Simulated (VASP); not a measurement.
# ZnSe (F-43m) in VASP: vibrations by perturbation theory with PBE

Aim: the vibrations by perturbation theory of ZnSe with PBE.

Everything below comes from runs of VASP 6.6.1. Logs are shortened: lines on timing, memory, paths and dates and some standing lists are left out, and cuts for length are marked.

## 1. The cell of the first run

It takes space group F-43m (No. 216, cubic). The conventional cell has a = 5.733 Å, b = 5.733 Å, c = 5.733 Å, α = 90.00°, β = 90.00°, γ = 90.00°. Within 3.3 Å of Zn (site symmetry -43m) lie 4 Se at 2.48 Å. Within 3.3 Å of Se (site symmetry -43m) lie 4 Zn at 2.48 Å.

## 2. Vibrations by perturbation theory, PBE

The input, INCAR:

```
SYSTEM = ZnSe
  ALGO = Normal
  EDIFF = 1E-8
  ENCUT = 500
  GGA = PE
  GGA_COMPAT = .FALSE.
  IBRION = 8
  ISIF = 2
  ISMEAR = 0
  LASPH = .TRUE.
  LCHARG = .TRUE.
  LREAL = .FALSE.
  LWAVE = .FALSE.
  NELM = 120
  NSW = 1
  PREC = Accurate
  SIGMA = 0.01
```

The input, KPOINTS:

```
k-points
0
G
  8 8 8
  0 0 0
```

The input, POSCAR:

```
ZnSe
1.0
    0.0000000000      2.8664689402      2.8664689402
    2.8664689402      0.0000000000      2.8664689402
    2.8664689402      2.8664689402      0.0000000000
Zn Se
1 1
Direct
    0.0000000000      0.0000000000      0.0000000000
    0.2500000000      0.2500000000      0.2500000000
```

Potentials or basis: VASP PAW PBE potentials, release 64 (Zn, Se).

Launch:

```bash
cat potpaw_PBE.64/Zn/POTCAR potpaw_PBE.64/Se/POTCAR > POTCAR
mpirun -np 1 vasp_std > vasp.out
```

OUTCAR:

```text
SYSTEM = ZnSe
   EDIFF = 1E-8
   ENCUT = 500
   GGA = PE
   IBRION = 8
   ISIF = 2
   ISMEAR = 0
   LASPH = .TRUE.
   LREAL = .FALSE.
   NELM = 120
   NSW = 1
   PREC = Accurate

 ion  position               nearest neighbor table
   1  0.000  0.000  0.000-   2 2.48   2 2.48   2 2.48   2 2.48
   2  0.250  0.250  0.250-   1 2.48   1 2.48   1 2.48   1 2.48

  LATTYP: Found a face centered cubic cell.
 ALAT       =     5.7329378804

  Lattice vectors:

 A1 = (   0.0000000000,   2.8664689402,   2.8664689402)
 A2 = (   2.8664689402,   0.0000000000,   2.8664689402)
 A3 = (   2.8664689402,   2.8664689402,   0.0000000000)

Analysis of symmetry for initial positions (statically):
=====================================================================
 Subroutine PRICEL returns:
 Original cell was already a primitive cell.

 Routine SETGRP: Setting up the symmetry group for a
 face centered cubic supercell.

 Subroutine GETGRP returns: Found 24 space group operations
 (whereof 24 operations were pure point group operations)
 out of a pool of 48 trial point group operations.

The static configuration has the point symmetry T_d .

Analysis of symmetry for dynamics (positions and initial velocities):
=====================================================================
 Subroutine PRICEL returns:
 Original cell was already a primitive cell.

 Routine SETGRP: Setting up the symmetry group for a
 face centered cubic supercell.

 Subroutine GETGRP returns: Found 24 space group operations
 (whereof 24 operations were pure point group operations)
 out of a pool of 48 trial point group operations.

The dynamic configuration has the point symmetry T_d .

 Subroutine INISYM returns: Found 24 space group operations
 (whereof 24 operations are pure point group operations),
 and found     1 'primitive' translations

----------------------------------------------------------------------------------------

[... 545 lines left out ...]

 VOLUME and BASIS-vectors are now :
 -----------------------------------------------------------------------------
  energy-cutoff  :      500.00
  volume of cell :       47.11
      direct lattice vectors                 reciprocal lattice vectors
     0.000000000  2.866468940  2.866468940    -0.174430636  0.174430636  0.174430636
     2.866468940  0.000000000  2.866468940     0.174430636 -0.174430636  0.174430636
     2.866468940  2.866468940  0.000000000     0.174430636  0.174430636 -0.174430636

 POSITION                                       TOTAL-FORCE (eV/Angst)
 -----------------------------------------------------------------------------------
      0.00000      0.00000      0.00000         0.000000      0.000000      0.000000
      1.43323      1.43323      1.43323        -0.000000     -0.000000     -0.000000
 -----------------------------------------------------------------------------------
    total drift:                               -0.000000     -0.000000     -0.000001

  FREE ENERGIE OF THE ION-ELECTRON SYSTEM (eV)
  ---------------------------------------------------
  free  energy   TOTEN  =        -6.0323335749 eV

  energy  without entropy=       -6.0323335749  energy(sigma->0) =       -6.03233357

[... ionic steps 2 to 3 ...]

--------------------------------------- Ionic step        4  -------------------------------------------

------------------------ aborting loop because EDIFF is reached ----------------------------------------

[... ionic steps 5 to 6 ...]

--------------------------------------- Ionic step        7  -------------------------------------------

 Free energy of the ion-electron system (eV)
  ---------------------------------------------------
  ---------------------------------------------------
  free energy    TOTEN  =        -0.08273354 eV

  energy without entropy =       -0.08273354

------------------------ aborting loop because EDIFF is reached ----------------------------------------

 INTERNAL STRAIN TENSOR  FOR ION    2  DIRECTION 1   (eV/Angst):
 -----------------------------------------------------------------------------
     0.01060  0.00000  0.00000
     0.00000  0.00006 -4.51784
     0.00000 -4.51784  0.00006

 INTERNAL STRAIN TENSOR FOR ION    2 for displacements in x,y,z  (eV/Angst):
          X           Y           Z          XY          YZ          ZX
  --------------------------------------------------------------------------------
  x     0.00000     0.00000     0.00000     0.00000    -4.51784     0.00000
  y     0.00000    -0.00000     0.00000     0.00000     0.00000    -4.51784
  z     0.00000     0.00000     0.00000    -4.51784     0.00000     0.00000

 SECOND DERIVATIVES (NOT SYMMETRIZED)
 ------------------------------------
               1X          1Y          1Z          2X          2Y          2Z
  1X    -5.106271    0.000000    0.000000    5.106271    0.000000    0.000000
  1Y     0.000000   -5.106271    0.000000    0.000000    5.106271    0.000000
  1Z     0.000000    0.000000   -5.106271    0.000000    0.000000    5.106271
  2X     5.070086    0.000000    0.000000   -5.070086    0.000000    0.000000
  2Y     0.000000    5.070086    0.000000    0.000000   -5.070086    0.000000
  2Z     0.000000    0.000000    5.070086    0.000000    0.000000   -5.070086

 Eigenvectors and eigenvalues of the dynamical matrix
 ----------------------------------------------------

   1 f  =    5.897315 THz    37.053921 2PiTHz  196.713243 cm-1    24.389323 meV
             X         Y         Z           dx          dy          dz
      0.000000  0.000000  0.000000     0.740787   -0.000000    0.000000
      1.433234  1.433234  1.433234    -0.671740    0.000000    0.000000
[... 21 lines left out ...]
   6 f/i=    0.010435 THz     0.065564 2PiTHz    0.348071 cm-1     0.043155 meV
             X         Y         Z           dx          dy          dz
      0.000000  0.000000  0.000000     0.227625   -0.462454   -0.430765
      1.433234  1.433234  1.433234     0.251022   -0.509988   -0.475042

--------------------------------------------------------------------------------------------------------

 ELASTIC MODULI CONTR FROM IONIC RELAXATION (kBar)
 Direction    XX          YY          ZZ          XY          YZ          ZX
 --------------------------------------------------------------------------------
 XX          -0.0000     -0.0000      0.0000      0.0000      0.0000      0.0000
 YY          -0.0000     -0.0000     -0.0000      0.0000      0.0000     -0.0000
 ZZ          -0.0000     -0.0000     -0.0000      0.0000      0.0000     -0.0000
 XY           0.0000      0.0000      0.0000   -136.7592     -0.0000      0.0000
 YZ           0.0000      0.0000     -0.0000     -0.0000   -136.7592     -0.0000
 ZX           0.0000     -0.0000     -0.0000      0.0000     -0.0000   -136.7592
 --------------------------------------------------------------------------------
```

stdout:

```text
POSCAR found type information on POSCAR ZnSe
 POSCAR found :  2 types and       2 ions
 scaLAPACK will be used
 LDA part: xc-table for (Slater+PW92), standard interpolation
 POSCAR, INCAR and KPOINTS ok, starting setup
 FFT: planning ... GRIDC
 FFT: planning ... GRID_SOFT
 FFT: planning ... GRID
 WAVECAR not read
 entering main loop
 Linear response reoptimize wavefunctions to high precision
 Linear response DOF=           2
 Linear response progress:
 first order change of Fermi-energy   0.30914E+00
 force on displaced ion       1 direction 1 :  -5.106  -0.000  -0.000
 Linear response progress:
 first order change of Fermi-energy  -0.30885E+00
 force on displaced ion       2 direction 1 :  -5.070   0.000   0.000
 Linear response finished
```

It took 5.2 min on 1 thread of Intel Xeon 8481C, shared host; peak memory 0.3 GiB.

What came out:

```yaml
Highest_phonon_frequency_at_Γ_LO-TO_splitting_left_out: 197 cm⁻¹
```

Phonon frequencies in cm⁻¹ (negative: imaginary):
| q point | frequencies |
| --- | --- |
| (0.000, 0.000, 0.000) | 0 0 0 197 197 197 |
